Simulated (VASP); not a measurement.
# SbP in VASP: single point with PBE+D3(BJ)

Aim: the single point of SbP with PBE+D3(BJ).

All numbers are computed with VASP 6.6.1; they aren't measurements. Logs are shortened: lines on timing, memory, paths and dates and some standing lists are left out, and cuts for length are marked.

### 1 The cell of the first run

The cell holds a slab with vacuum, 4 atoms: a = 3.696 Å, b = 3.696 Å, c = 20.385 Å, α = 90.00°, β = 90.00°, γ = 120.00°.

### 2 Single point, PBE+D3(BJ)

Contents of INCAR:

```
SYSTEM = SbP
PREC = Accurate
ENCUT = 400
EDIFF = 1E-6
ISMEAR = 0
SIGMA = 0.05
LREAL = .False.
LASPH = .True.
NELM = 120
ALGO = Normal
ISIF = 2
LWAVE = .False.
LCHARG = .False.
LDIPOL = .True.
IDIPOL = 3
DIPOL = 0.5 0.5 0.396
GGA = PE
IVDW = 12
NBANDS = 18
GGA_COMPAT = .False.
NELMDL = -8
```

Contents of KPOINTS:

```
Automatic mesh
0
Gamma
  9 9 1
  0 0 0
```

Contents of POSCAR:

```
SbP
1.0
    3.6961359909      0.0000000000      0.0000000000
   -1.8480679954      3.2009476640      0.0000000000
    0.0000000000      0.0000000000     20.3851452595
P Sb
2 2
Direct
    0.3333333333      0.6666666667      0.2915148533
    0.5000000000      1.3333333333      0.5707658744
    0.6666666667      0.3333333333      0.2207489789
    0.8333333333      1.0000000000      0.5000000000
```

Potentials or basis: VASP PAW PBE potentials, release 64 (P, Sb).

Run with:

```bash
$ cat potpaw_PBE.64/P/POTCAR potpaw_PBE.64/Sb/POTCAR > POTCAR
$ mpirun -np 1 vasp_std > vasp.out
```

OUTCAR:

```text
SYSTEM = SbP
   PREC = Accurate
   ENCUT = 400
   EDIFF = 1E-6
   ISMEAR = 0
   LREAL = .False.
   LASPH = .True.
   NELM = 120
   ISIF = 2
   GGA = PE
   IVDW = 12
   NELMDL = -8
 IVDW          = 12

 ion  position               nearest neighbor table
   1  0.333  0.667  0.292-   3 2.58   3 2.58   3 2.58
   2  0.500  0.333  0.571-   4 2.58   4 2.58   4 2.58
   3  0.667  0.333  0.221-   1 2.58   1 2.58   1 2.58
   4  0.833  0.000  0.500-   2 2.58   2 2.58   2 2.58

  LATTYP: Found a hexagonal cell.
 ALAT       =     3.6961359909
 C/A-ratio  =     5.5152584509

  Lattice vectors:

 A1 = (   3.6961359909,   0.0000000000,   0.0000000000)
 A2 = (  -1.8480679954,   3.2009476640,   0.0000000000)
 A3 = (   0.0000000000,   0.0000000000,  20.3851452595)

Analysis of symmetry for initial positions (statically):
=====================================================================
 Subroutine PRICEL returns:
 Original cell was already a primitive cell.

 Routine SETGRP: Setting up the symmetry group for a
 hexagonal supercell.

 Subroutine GETGRP returns: Found  1 space group operations
 (whereof  1 operations were pure point group operations)
 out of a pool of 24 trial point group operations.

The static configuration has the point symmetry C_1 .

Analysis of symmetry for dynamics (positions and initial velocities):
=====================================================================
 Subroutine PRICEL returns:
 Original cell was already a primitive cell.

 Routine SETGRP: Setting up the symmetry group for a
 hexagonal supercell.

 Subroutine GETGRP returns: Found  1 space group operations
 (whereof  1 operations were pure point group operations)
 out of a pool of 24 trial point group operations.

The dynamic configuration has the point symmetry C_1 .

 Subroutine INISYM returns: Found  1 space group operations
 (whereof  1 operations are pure point group operations),
 and found     1 'primitive' translations

----------------------------------------------------------------------------------------

                                     Primitive cell

  volume of cell :     241.1795

  direct lattice vectors                    reciprocal lattice vectors
     3.696135991  0.000000000  0.000000000     0.270552816  0.156203741  0.000000000
    -1.848067995  3.200947664  0.000000000     0.000000000  0.312407482  0.000000000
     0.000000000  0.000000000 20.385145259     0.000000000  0.000000000  0.049055329

  length of vectors
     3.696135991  3.696135991 20.385145259     0.312407482  0.312407482  0.049055329

  position of ions in fractional coordinates (direct lattice)
     0.333333333  0.666666667  0.291514853
     0.500000000  0.333333333  0.570765874
     0.666666667  0.333333333  0.220748979
     0.833333333  0.000000000  0.500000000

  ion indices of the primitive-cell ions
   primitive index   ion index
                 1           1
                 2           2
                 3           3
                 4           4

----------------------------------------------------------------------------------------

 KPOINTS: Automatic mesh

Automatic generation of k-mesh.
 Grid dimensions read from file:
 generate k-points for:    9    9    1

 Generating k-lattice:

  Cartesian coordinates                     Fractional coordinates (reciprocal lattice)
     0.030061424  0.017355971  0.000000000     0.111111111 -0.000000000  0.000000000
     0.000000000  0.034711942  0.000000000     0.000000000  0.111111111  0.000000000
     0.000000000  0.000000000  0.049055329     0.000000000  0.000000000  1.000000000

  Length of vectors
     0.034711942  0.034711942  0.049055329

  Shift w.r.t. Gamma in fractional coordinates (k-lattice)
     0.000000000  0.000000000  0.000000000

 Subroutine IBZKPT returns following result:
 ===========================================

 Found     41 irreducible k-points:

 Following reciprocal coordinates:
            Coordinates               Weight
  0.000000  0.000000  0.000000      1.000000
  0.111111  0.000000  0.000000      2.000000
  0.000000  0.111111  0.000000      2.000000
 -0.111111  0.111111  0.000000      2.000000
  0.222222  0.000000  0.000000      2.000000
  0.000000  0.222222  0.000000      2.000000
[... 16 lines left out ...]
  0.333333  0.111111  0.000000      2.000000
 -0.111111  0.444444  0.000000      2.000000
 [... further k-points ...]
   k-points           NKPTS =     41   k-points in BZ     NKDIM =     41   number of bands    NBANDS=     18
   number of dos      NEDOS =    301   number of ions     NIONS =      4
   total plane-waves  NPLWV =  80640
   dimension x,y,z NGX =    24 NGY =   24 NGZ =  140
   dimension x,y,z NGXF=    48 NGYF=   48 NGZF=  280
   ions per type =               2   2
   NGX,Y,Z   is equivalent  to a cutoff of  10.79, 10.79, 11.42 a.u.
   NGXF,Y,Z  is equivalent  to a cutoff of  21.59, 21.59, 22.83 a.u.
 SYSTEM =  SbP
   PREC   = accura    normal or accurate (medium, high low for compatibility)
   ISTART =      0    job   : 0-new  1-cont  2-samecut
   ICHARG =      2    charge: 1-file 2-atom 10-const
   ISPIN  =      1    spin polarized calculation?
   LNONCOLLINEAR =      F non collinear calculations
   LSORBIT =      F    spin-orbit coupling
   LASPH  =      T    aspherical Exc in radial PAW
   ENCUT  =  400.0 eV  29.40 Ry    5.42 a.u.   6.03  6.03 33.24*2*pi/ulx,y,z
   NELM   =    120;   NELMIN=  2; NELMDL= -8     # of ELM steps
   EDIFF  = 0.1E-05   stopping-criterion for ELM
   LREAL  =      F    real-space projection
   EDIFFG = 0.1E-04   stopping-criterion for IOM
   NSW    =      0    number of steps for IOM
   IBRION =     -1    ionic relax: 0-MD 1-quasi-New 2-CG
   NFREE  =      0    steps in history (QN), initial steepest desc. (CG)
   ISIF   =      2    stress and relaxation
   ISYM   =      2    0-nonsym 1-usesym 2-fastsym
   POTIM  = 0.5000    time-step for ionic-motion
   TEBEG  =    0.0;   TEEND  =   0.0 temperature during run
   PSTRESS=    0.0 pullay stress
   NELECT =      20.0000    total number of electrons
   NUPDOWN=      -1.0000    fix difference up-down
   EMIN   =  10.00;   EMAX   =-10.00  energy-range for DOS
   EFERMI =   0.00;   METHOD = LEGACY
   ISMEAR =     0;   SIGMA  =   0.05  broadening in eV -4-tet -1-fermi 0-gaus
   EFERMI_NEDOS =   21; number of points for ismear=-14 and -15
   IALGO  =     38    algorithm
   IMIX   =      4    mixing-type and parameters
     AMIX     =   0.40;   BMIX     =  1.00
     AMIX_MAG =   1.60;   BMIX_MAG =  1.00
  volume/ion in A,a.u.               =      60.29       406.89
  Fermi-wavevector in a.u.,A,eV,Ry     =   0.713901  1.349077  6.934274  0.509655
  Thomas-Fermi vector in A             =   1.801660
   LORBIT       =      0    0 simple, 1 ext, 2 COOP (PROOUT), +10 PAW based schemes
   GGA     = PE    functional components
   LHFCALC =     F    Hartree Fock is set to
   AEXX    =    0.0000 exact exchange contribution
   IVDW    =    12    specifies the selected vdW correction
   LEPSILON=     F    determine dielectric tensor
   LRPA    =     F    only Hartree local field effects (RPA)
 non-spin polarized calculation
 Gauss-broadening in eV      SIGMA  =   0.05
  energy-cutoff  :      400.00
  volume of cell :      241.18
 maximum number of plane-waves:      4440
   NGX = 13   NGY = 13   NGZ = 67

 number of electron      19.9999998 magnetization

 dipolmoment           0.000000      0.000000      0.093133 electrons x Angstroem

 Free energy of the ion-electron system (eV)
  ---------------------------------------------------
  ext. energy  EPLUGINS =         0.00000000
  ---------------------------------------------------
  free energy    TOTEN  =       -18.46229733 eV

  energy without entropy =      -18.46229733  energy(sigma->0) =      -18.46229733

 E-fermi :  -0.2362     XC(G=0):  -4.8348

 val. band max:       -0.5106611173   @ k =   0.0000   0.0000   0.0000
 cond. band min:       0.4698457564   @ k =   0.0000   0.3333   0.0000
 fundamental gap:      0.9805068738
 Fermi energy:        -0.2361989921

 k-point     1 :       0.0000    0.0000    0.0000
  band No.  band energies     occupation
      1     -13.5908      2.00000
      2     -12.9292      2.00000
      3      -7.4483      2.00000
      4      -6.7557      2.00000
      5      -1.8037      2.00000
      6      -1.1730      2.00000
[... 10 lines left out ...]
     17       3.5525      0.00000
     18       4.8909      0.00000

 k-point     2 :       0.1111    0.0000    0.0000
  band No.  band energies     occupation
      1     -13.4294      2.00000
      2     -12.7678      2.00000
      3      -7.3932      2.00000
      4      -6.7045      2.00000
      5      -2.3337      2.00000
      6      -1.7742      2.00000
[... 10 lines left out ...]
     17       3.7830      0.00000
     18       5.0574      0.00000

 k-point     3 :       0.0000    0.1111    0.0000
  band No.  band energies     occupation
      1     -13.4294      2.00000
      2     -12.7678      2.00000
      3      -7.3933      2.00000
      4      -6.7044      2.00000
      5      -2.3336      2.00000
      6      -1.7713      2.00000
[... 10 lines left out ...]
     17       3.7831      0.00000
     18       5.0575      0.00000

 k-point     4 :      -0.1111    0.1111    0.0000
  band No.  band energies     occupation
      1     -13.4294      2.00000
      2     -12.7678      2.00000
      3      -7.3935      2.00000
      4      -6.7043      2.00000
      5      -2.3335      2.00000
      6      -1.7691      2.00000
[... 375 lines left out ...]
      4      -6.9521      2.00000
      5      -4.3226      2.00000
      6      -3.6432      2.00000
[... 10 lines left out ...]
     17       4.6794      0.00000
     18       5.6126      0.00000

 k-point    23 :       0.3333    0.1111    0.0000
  band No.  band energies     occupation
      1     -11.6569      2.00000
      2     -10.9949      2.00000
      3      -8.5127      2.00000
      4      -7.8514      2.00000
      5      -4.4516      2.00000
      6      -3.7726      2.00000
[... 10 lines left out ...]
     17       5.0980      0.00000
     18       5.7867      0.00000

 k-point    24 :      -0.1111    0.4444    0.0000
  band No.  band energies     occupation
      1     -11.6569      2.00000
      2     -10.9949      2.00000
      3      -8.5130      2.00000
      4      -7.8512      2.00000
      5      -4.4508      2.00000
      6      -3.7726      2.00000
[... 10 lines left out ...]
     17       5.1158      0.00000
     18       5.8747      0.00000

 [... further k-points ...]

------------------------ aborting loop because EDIFF is reached ----------------------------------------

 vacuum level on the upper side and lower side of the slab       (xc-potential included)         0.497        -0.863

 Edisp (eV)   -1.02867

 E8    (eV) :    -0.4537

  FORCE on cell =-STRESS in cart. coord.  units (eV):
  Direction    XX          YY          ZZ          XY          YZ          ZX
  --------------------------------------------------------------------------------------
  -------------------------------------------------------------------------------------
  Total      -0.07199    -0.07786    -0.32343     0.01650     0.01528     0.00975
  in kB      -0.47823    -0.51723    -2.14856     0.10958     0.10149     0.06478
  external pressure =       -1.05 kB  Pullay stress =        0.00 kB

 VOLUME and BASIS-vectors are now :
 -----------------------------------------------------------------------------
  energy-cutoff  :      400.00
  volume of cell :      241.18
      direct lattice vectors                 reciprocal lattice vectors
     3.696135991  0.000000000  0.000000000     0.270552816  0.156203741  0.000000000
    -1.848067995  3.200947664  0.000000000     0.000000000  0.312407482  0.000000000
     0.000000000  0.000000000 20.385145259     0.000000000  0.000000000  0.049055329

 POSITION                                       TOTAL-FORCE (eV/Angst)
 -----------------------------------------------------------------------------------
     -0.00000      2.13397      5.94257        -0.000185     -0.000818      0.110892
      1.23205      1.06698     11.63515         0.000673      0.001196      0.038059
      1.84807      1.06698      4.50000        -0.001398     -0.001801     -0.019948
      3.08011      0.00000     10.19257         0.000910      0.001423     -0.129003
 -----------------------------------------------------------------------------------
    total drift:                                0.000022      0.000006     -0.000587

  FREE ENERGIE OF THE ION-ELECTRON SYSTEM (eV)
  ---------------------------------------------------
  free  energy   TOTEN  =       -19.4909625246 eV

  energy  without entropy=      -19.4909625246  energy(sigma->0) =      -19.49096252

 vacuum level on the upper side and lower side of the slab         5.283         3.853
```

Run time: 3.2 min. Hardware: 1 thread of Intel Xeon 8481C, shared host; peak memory 0.32 GiB.

Results:

| Quantity | Value |
| --- | --- |
| Free energy | -19.4910 eV |
| Largest force | 0.129 eV/Å |
| Band gap on the k mesh | 0.98 eV (least direct gap 1.49 eV) |
| Dispersion energy per atom | -0.257 eV |

Forces in eV/Å, atoms in the order of the input:
```
P    0.000 -0.001  0.111
P    0.001  0.001  0.038
Sb  -0.001 -0.002 -0.020
Sb   0.001  0.001 -0.129
```

Caveat: spin-orbit coupling is left out, which moves the levels of the heavy elements.
